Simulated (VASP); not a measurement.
The system is Ce2TiN3.

```
Ce Ti N
1.0
    -1.87006   -5.15323    6.21375
    -3.74013    0.00000    0.00000
     1.87006   -1.71774   -6.21375
Ce Ti N
4 2 6
Direct
  0.67666 0.64668 0.97002
  0.17666 0.64668 0.47002
  0.82334 0.35332 0.52998
  0.32334 0.35332 0.02998
  0.00000 0.00000 0.00000
  0.50000 0.00000 0.50000
  0.00000 0.50000 0.00000
  0.50000 0.50000 0.50000
  0.58190 0.83620 0.25430
  0.08190 0.83620 0.75430
  0.91810 0.16380 0.24570
  0.41810 0.16380 0.74570
```

* Program: VASP 6.6.1
* Task: relaxation of the atoms
* Functional: PBE
* Potentials or basis: VASP PAW PBE potentials, release 64 (Ce, Ti_sv, N)
* Cutoff: 520 eV
* k mesh: 5 × 5 × 5
* Occupations: fermi-dirac, width 0.1 eV
* Spin: no spin polarisation

At the start: pressure 18.8 GPa; volume 13.31 Å³/atom.

**Question.** Where does the relaxation end?

**Answer.** Over 4 steps the energy falls by 3.6 meV/atom at a fixed cell; space group Immm (No. 71, to 0.1 Å) before and after.

The path:
```
step  energy change (eV)  largest force (eV/Å)  pressure (GPa)
   1              0.0000                0.5257           18.82
   2             -0.0428                0.0862           18.62
   3             -0.0429                0.0682           18.62
   4             -0.0437                0.0102           18.59
```

Final structure:
```
CELL_PARAMETERS angstrom
-1.87006 -5.15323 6.21375
-3.74013 0.00000 0.00000
1.87006 -1.71774 -6.21375
ATOMIC_POSITIONS crystal
Ce 0.67566 0.64869 0.97303
Ce 0.17566 0.64869 0.47303
Ce 0.82434 0.35131 0.52697
Ce 0.32434 0.35131 0.02697
Ti 0.00000 0.00000 0.00000
Ti 0.50000 0.00000 0.50000
N 0.00000 0.50000 0.00000
N 0.50000 0.50000 0.50000
N 0.58281 0.83438 0.25156
N 0.08281 0.83438 0.75156
N 0.91719 0.16562 0.24844
N 0.41719 0.16562 0.74844
```

Caveat: the run has no spin polarisation; semilocal functionals describe open f shells poorly, which spoils levels, moments and volumes.

Time and hardware: the PBE relaxation behind this (12 atoms in its input) needed 29 min of wall time on one MPI rank of AMD EPYC 9R45 (Zen 5). The command was `mpirun -np 1 vasp_std > vasp.out`. The host was shared, so the time is rough.
